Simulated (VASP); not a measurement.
# Hg in VASP: further runs

The runs below take Hg through single point, relaxation of cell and atoms, with PBE.

All numbers are computed with VASP 6.6.1; they aren't measurements. Logs are shortened: lines on timing, memory, paths and dates and some standing lists are left out, and cuts for length are marked.

## (1) The cell of the first run

It takes space group Pm-3m (No. 221, cubic). The conventional cell has a = 3.154 Å, b = 3.154 Å, c = 3.154 Å, α = 90.00°, β = 90.00°, γ = 90.00°. Hg (site symmetry m-3m) has 6 Hg at 3.15 Å within 4.2 Å.

## (2) Single point, PBE (31.38 Å³/atom)

Contents of INCAR:

```
PREC = Accurate ; ENCUT = 520
EDIFF = 1E-7 ; ISMEAR = -1
SIGMA = 0.05 ; LREAL = F
LASPH = T ; NELM = 100
ALGO = Normal ; ISIF = 2
LWAVE = F ; LCHARG = T
GGA = PE ; LELF = T
LVHAR = T ; NBANDS = 12
```

Contents of KPOINTS:

```
regular mesh
0
Gamma
  12 12 12
```

Contents of POSCAR:

```
Hg
1.0
    3.1542793418      0.0000000000      0.0000000000
    0.0000000000      3.1542793418      0.0000000000
    0.0000000000      0.0000000000      3.1542793418
Hg
1
Direct
    0.0000000000      0.0000000000      0.0000000000
```

Potentials or basis: VASP PAW PBE potentials, release 64 (Hg).

Run with:

```
cat potpaw_PBE.64/Hg/POTCAR > POTCAR
mpirun -np 1 vasp_std > vasp.out
```

OUTCAR:

```text
PREC = Accurate
   ENCUT = 520
   EDIFF = 1E-7
   ISMEAR = -1
   LREAL = F
   LASPH = T
   NELM = 100
   ISIF = 2
   GGA = PE

 ion  position               nearest neighbor table
   1  0.000  0.000  0.000-

  LATTYP: Found a simple cubic cell.
 ALAT       =     3.1542793418

  Lattice vectors:

 A1 = (   3.1542793418,   0.0000000000,   0.0000000000)
 A2 = (   0.0000000000,   3.1542793418,   0.0000000000)
 A3 = (   0.0000000000,   0.0000000000,   3.1542793418)

Analysis of symmetry for initial positions (statically):
=====================================================================
 Subroutine PRICEL returns:
 Original cell was already a primitive cell.

 Routine SETGRP: Setting up the symmetry group for a
 simple cubic supercell.

 Subroutine GETGRP returns: Found 48 space group operations
 (whereof 48 operations were pure point group operations)
 out of a pool of 48 trial point group operations.

The static configuration has the point symmetry O_h .

Analysis of symmetry for dynamics (positions and initial velocities):
=====================================================================
 Subroutine PRICEL returns:
 Original cell was already a primitive cell.

 Routine SETGRP: Setting up the symmetry group for a
 simple cubic supercell.

 Subroutine GETGRP returns: Found 48 space group operations
 (whereof 48 operations were pure point group operations)
 out of a pool of 48 trial point group operations.

The dynamic configuration has the point symmetry O_h .

 Subroutine INISYM returns: Found 48 space group operations
 (whereof 48 operations are pure point group operations),
 and found     1 'primitive' translations

----------------------------------------------------------------------------------------

                                     Primitive cell

  volume of cell :      31.3834

  direct lattice vectors                    reciprocal lattice vectors
     3.154279342  0.000000000  0.000000000     0.317029626  0.000000000  0.000000000
     0.000000000  3.154279342  0.000000000     0.000000000  0.317029626  0.000000000
     0.000000000  0.000000000  3.154279342     0.000000000  0.000000000  0.317029626

  length of vectors
     3.154279342  3.154279342  3.154279342     0.317029626  0.317029626  0.317029626

  position of ions in fractional coordinates (direct lattice)
     0.000000000  0.000000000  0.000000000

  ion indices of the primitive-cell ions
   primitive index   ion index
                 1           1

----------------------------------------------------------------------------------------

 KPOINTS: regular mesh

Automatic generation of k-mesh.
 Grid dimensions read from file:
 generate k-points for:   12   12   12

 Generating k-lattice:

  Cartesian coordinates                     Fractional coordinates (reciprocal lattice)
     0.026419135  0.000000000  0.000000000     0.083333333  0.000000000  0.000000000
     0.000000000  0.026419135  0.000000000     0.000000000  0.083333333  0.000000000
     0.000000000  0.000000000  0.026419135     0.000000000  0.000000000  0.083333333

  Length of vectors
     0.026419135  0.026419135  0.026419135

  Shift w.r.t. Gamma in fractional coordinates (k-lattice)
     0.000000000  0.000000000  0.000000000

 Subroutine IBZKPT returns following result:
 ===========================================

 Found     84 irreducible k-points:

 Following reciprocal coordinates:
            Coordinates               Weight
  0.000000  0.000000  0.000000      1.000000
  0.083333  0.000000  0.000000      6.000000
  0.166667  0.000000  0.000000      6.000000
  0.250000  0.000000  0.000000      6.000000
  0.333333  0.000000  0.000000      6.000000
  0.416667  0.000000  0.000000      6.000000
[... 16 lines left out ...]
  0.333333  0.333333  0.000000     12.000000
  0.416667  0.333333  0.000000     24.000000
 [... further k-points ...]
   k-points           NKPTS =     84   k-points in BZ     NKDIM =     84   number of bands    NBANDS=     12
   number of dos      NEDOS =    301   number of ions     NIONS =      1
   total plane-waves  NPLWV =  13824
   dimension x,y,z NGX =    24 NGY =   24 NGZ =   24
   dimension x,y,z NGXF=    48 NGYF=   48 NGZF=   48
   ions per type =               1
   NGX,Y,Z   is equivalent  to a cutoff of  12.65, 12.65, 12.65 a.u.
   NGXF,Y,Z  is equivalent  to a cutoff of  25.30, 25.30, 25.30 a.u.
 SYSTEM =  unknown system
   PREC   = accura    normal or accurate (medium, high low for compatibility)
   ISTART =      0    job   : 0-new  1-cont  2-samecut
   ICHARG =      2    charge: 1-file 2-atom 10-const
   ISPIN  =      1    spin polarized calculation?
   LNONCOLLINEAR =      F non collinear calculations
   LSORBIT =      F    spin-orbit coupling
   LASPH  =      T    aspherical Exc in radial PAW
   ENCUT  =  520.0 eV  38.22 Ry    6.18 a.u.   5.86  5.86  5.86*2*pi/ulx,y,z
   NELM   =    100;   NELMIN=  2; NELMDL= -5     # of ELM steps
   EDIFF  = 0.1E-06   stopping-criterion for ELM
   LREAL  =      F    real-space projection
   EDIFFG = 0.1E-05   stopping-criterion for IOM
   NSW    =      0    number of steps for IOM
   IBRION =     -1    ionic relax: 0-MD 1-quasi-New 2-CG
   NFREE  =      0    steps in history (QN), initial steepest desc. (CG)
   ISIF   =      2    stress and relaxation
   ISYM   =      2    0-nonsym 1-usesym 2-fastsym
   POTIM  = 0.5000    time-step for ionic-motion
   TEBEG  =    0.0;   TEEND  =   0.0 temperature during run
   PSTRESS=    0.0 pullay stress
   NELECT =      12.0000    total number of electrons
   NUPDOWN=      -1.0000    fix difference up-down
   EMIN   =  10.00;   EMAX   =-10.00  energy-range for DOS
   EFERMI =   0.00;   METHOD = LEGACY
   ISMEAR =    -1;   SIGMA  =   0.05  broadening in eV -4-tet -1-fermi 0-gaus
   EFERMI_NEDOS =   21; number of points for ismear=-14 and -15
   IALGO  =     38    algorithm
   IMIX   =      4    mixing-type and parameters
     AMIX     =   0.40;   BMIX     =  1.00
     AMIX_MAG =   1.60;   BMIX_MAG =  1.00
  volume/ion in A,a.u.               =      31.38       211.79
  Fermi-wavevector in a.u.,A,eV,Ry     =   1.188233  2.245436 19.210047  1.411899
  Thomas-Fermi vector in A             =   2.324367
   LORBIT       =      0    0 simple, 1 ext, 2 COOP (PROOUT), +10 PAW based schemes
   GGA     = PE    functional components
   LHFCALC =     F    Hartree Fock is set to
   AEXX    =    0.0000 exact exchange contribution
   IVDW    =     0    specifies the selected vdW correction
   LEPSILON=     F    determine dielectric tensor
   LRPA    =     F    only Hartree local field effects (RPA)
 non-spin polarized calculation
  energy-cutoff  :      520.00
  volume of cell :       31.38
 maximum number of plane-waves:       870
 NGX is ok and might be reduce to    24
   NGX = 11   NGY = 11   NGZ = 11

 number of electron      12.0000002 magnetization

 Free energy of the ion-electron system (eV)
  ---------------------------------------------------
  ext. energy  EPLUGINS =         0.00000000
  ---------------------------------------------------
  free energy    TOTEN  =        -0.16211143 eV

  energy without entropy =       -0.15792634  energy(sigma->0) =       -0.16001888

 E-fermi :   1.0153     XC(G=0):  -9.2394

 val. band max:        1.0087422304   @ k =   0.5000   0.1667   0.1667
 cond. band min:       1.0538545938   @ k =   0.4167   0.0833   0.0000
 fundamental gap:      0.0451123634
 Fermi energy:         1.0152580542

 k-point     1 :       0.0000    0.0000    0.0000
  band No.  band energies     occupation
      1      -6.4072      2.00000
      2      -6.4072      2.00000
      3      -6.3886      2.00000
      4      -4.8599      2.00000
      5      -4.8599      2.00000
      6      -4.8599      2.00000
      7      10.2295      0.00000
      8      10.2295      0.00000
      9      10.2295      0.00000
     10      13.2063      0.00000
     11      14.9981      0.00000
     12      14.9981      0.00000

 k-point     2 :       0.0833    0.0000    0.0000
  band No.  band energies     occupation
      1      -6.3988      2.00000
      2      -6.3802      2.00000
      3      -6.2395      2.00000
      4      -4.8938      2.00000
      5      -4.8938      2.00000
      6      -4.8571      2.00000
      7       8.9651      0.00000
      8      10.3828      0.00000
      9      10.3828      0.00000
     10      13.6935      0.00000
     11      14.9909      0.00000
     12      15.9750      0.00000

 k-point     3 :       0.1667    0.0000    0.0000
  band No.  band energies     occupation
      1      -6.3757      2.00000
      2      -6.3186      2.00000
      3      -5.7823      2.00000
      4      -4.9848      2.00000
      5      -4.9848      2.00000
      6      -4.8493      2.00000
      7       6.8556      0.00000
      8      10.8246      0.00000
      9      10.8246      0.00000
     10      14.0302      0.00000
     11      14.9694      0.00000
     12      18.3413      0.00000

 k-point     4 :       0.2500    0.0000    0.0000
  band No.  band energies     occupation
      1      -6.3438      2.00000
      2      -6.2334      2.00000
      3      -5.1056      2.00000
      4      -5.1056      2.00000
      5      -5.0361      2.00000
      6      -4.8386      2.00000
      7       4.7238      0.00000
      8      11.5012      0.00000
      9      11.5012      0.00000
     10      14.3190      0.00000
     11      14.9353      0.00000
     12      20.6317      0.00000

 k-point     5 :       0.3333    0.0000    0.0000
  band No.  band energies     occupation
      1      -6.3117      2.00000
      2      -6.1460      2.00000
      3      -5.2226      2.00000
      4      -5.2226      2.00000
      5      -4.8279      2.00000
      6      -4.0308      2.00000
      7       2.7132      0.00000
      8      12.3158      0.00000
      9      12.3158      0.00000
     10      14.6643      0.00000
     11      14.8947      0.00000
     12      19.5166      0.00000
[... 228 lines left out ...]
      1      -6.1427      2.00000
      2      -5.7672      2.00000
      3      -5.2879      2.00000
      4      -5.2704      2.00000
      5      -5.0498      2.00000
      6      -2.1241      2.00000
      7       2.0019      0.00000
      8       7.3621      0.00000
      9      11.3895      0.00000
     10      14.5350      0.00000
     11      15.8312      0.00000
     12      18.4835      0.00000

 k-point    22 :       0.5000    0.2500    0.0000
  band No.  band energies     occupation
      1      -6.1310      2.00000
      2      -5.8020      2.00000
      3      -5.2995      2.00000
      4      -5.2538      2.00000
      5      -5.0459      2.00000
      6      -1.4025      2.00000
      7       1.0587      0.59086
      8       7.7868      0.00000
      9      10.7784      0.00000
     10      14.9530      0.00000
     11      15.9724      0.00000
     12      18.1992      0.00000

 k-point    23 :       0.3333    0.3333    0.0000
  band No.  band energies     occupation
      1      -6.1298      2.00000
      2      -5.8400      2.00000
      3      -5.1813      2.00000
      4      -5.1636      2.00000
      5      -5.0732      2.00000
      6      -2.4543      2.00000
      7       4.1383      0.00000
      8       4.8811      0.00000
      9      11.1427      0.00000
     10      14.5854      0.00000
     11      15.9722      0.00000
     12      18.7163      0.00000

 k-point    24 :       0.4167    0.3333    0.0000
  band No.  band energies     occupation
      1      -6.0975      2.00000
      2      -5.9577      2.00000
      3      -5.2524      2.00000
      4      -5.1598      2.00000
      5      -4.8782      2.00000
      6      -1.4526      2.00000
      7       2.6631      0.00000
      8       5.3020      0.00000
      9       9.8953      0.00000
     10      15.4871      0.00000
     11      16.4106      0.00000
     12      18.2062      0.00000

 [... further k-points ...]

------------------------ aborting loop because EDIFF is reached ----------------------------------------

  FORCE on cell =-STRESS in cart. coord.  units (eV):
  Direction    XX          YY          ZZ          XY          YZ          ZX
  --------------------------------------------------------------------------------------
  -------------------------------------------------------------------------------------
  Total       -0.0304374     -0.0304374     -0.0304374     -0.0000000     -0.0000000     -0.0000000
  in kB       -1.5538821     -1.5538821     -1.5538821     -0.0000000     -0.0000000     -0.0000000
  external PRESSURE =      -1.5538821 kB  Pullay stress =       0.0000000 kB

 VOLUME and BASIS-vectors are now :
 -----------------------------------------------------------------------------
  energy-cutoff  :      520.00
  volume of cell :       31.38
      direct lattice vectors                 reciprocal lattice vectors
     3.154279342  0.000000000  0.000000000     0.317029626  0.000000000  0.000000000
     0.000000000  3.154279342  0.000000000     0.000000000  0.317029626  0.000000000
     0.000000000  0.000000000  3.154279342     0.000000000  0.000000000  0.317029626

 POSITION                                       TOTAL-FORCE (eV/Angst)
 -----------------------------------------------------------------------------------
      0.00000      0.00000      0.00000         0.000000      0.000000      0.000000
 -----------------------------------------------------------------------------------
    total drift:                                0.000000      0.000000      0.000000

  FREE ENERGIE OF THE ION-ELECTRON SYSTEM (eV)
  ---------------------------------------------------
  free  energy   TOTEN  =        -0.1621114306 eV

  energy  without entropy=       -0.1579263365  energy(sigma->0) =       -0.16001888
```

Wall time 6.2 s (1 thread of Intel Xeon 6975P-C (Granite Rapids), shared host); peak memory 0.15 GiB.

Results:

* Free energy: -0.1621 eV
* Pressure: -0.2 GPa
* Band gap on the k mesh: zero (bands 6 and 7 overlap by 4.30 eV)

Levels at points of the mesh, in eV from the Fermi level:
| k point | band 3 | band 4 | band 5 | band 6 | band 7 | band 8 | band 9 | band 10 |
| --- | --- | --- | --- | --- | --- | --- | --- | --- |
| (0.00, 0.00, 0.00) | -7.40 | -5.88 | -5.88 | -5.88 | 9.21 | 9.21 | 9.21 | 12.19 |
| (0.50, 0.00, 0.00) | -6.35 | -6.35 | -5.83 | -3.01 | -1.14 | 12.42 | 12.42 | 13.83 |
| (0.50, 0.50, 0.00) | -6.28 | -6.28 | -5.42 | -0.08 | 1.61 | 1.61 | 6.90 | 16.37 |
| (0.50, 0.50, 0.50) | -7.01 | -5.39 | -5.39 | 3.16 | 4.38 | 4.38 | 4.38 | 8.68 |

Caveat: spin-orbit coupling is left out, which moves the levels of the heavy elements.

## (3) Single point, PBE

This run uses another cell than the first one, of 29.61 Å³/atom.

Contents of INCAR:

```
SYSTEM = Hg
PREC = Accurate
ENCUT = 520
EDIFF = 1E-7
ISMEAR = -1
SIGMA = 0.05
LREAL = .FALSE.
LASPH = .TRUE.
NELM = 60
ALGO = Normal
ISIF = 2
LWAVE = .FALSE.
LCHARG = .TRUE.
GGA = PE
LELF = .TRUE.
LVHAR = .TRUE.
NBANDS = 12
```

Contents of KPOINTS:

```
regular mesh
0
G
  12 12 12
  0 0 0
```

Contents of POSCAR:

```
Hg
1.0
    3.0936052857      0.0000000000      0.0000000000
    0.0000000000      3.0936052857      0.0000000000
    0.0000000000      0.0000000000      3.0936052857
Hg
1
Direct
    0.0000000000      0.0000000000      0.0000000000
```

Potentials or basis: VASP PAW PBE potentials, release 64 (Hg).

Run with:

```
cat potpaw_PBE.64/Hg/POTCAR > POTCAR
mpirun -np 1 vasp_std > vasp.out
```

Wall time 21 s (1 thread of Intel Xeon 8259CL, shared host); peak memory 0.16 GiB.

The run converged. Its results:

* Free energy: -0.1620 eV
* Pressure: 0.1 GPa
* Band gap on the k mesh: zero (bands 6 and 7 overlap by 5.07 eV)

Levels at points of the mesh, in eV from the Fermi level:
```tsv
k point	band 3	band 4	band 5	band 6	band 7	band 8	band 9	band 10
(0.00, 0.00, 0.00)	-7.67	-5.93	-5.93	-5.93	9.50	9.50	9.50	12.65
(0.50, 0.00, 0.00)	-6.47	-6.47	-5.88	-2.96	-1.38	12.94	12.94	14.02
(0.50, 0.50, 0.00)	-6.38	-6.38	-5.42	0.17	1.54	1.54	7.03	17.01
(0.50, 0.50, 0.50)	-7.22	-5.38	-5.38	3.69	4.50	4.50	4.50	8.67
```

Caveat: spin-orbit coupling is left out, which moves the levels of the heavy elements.

(Continued in part 2 of 2.)
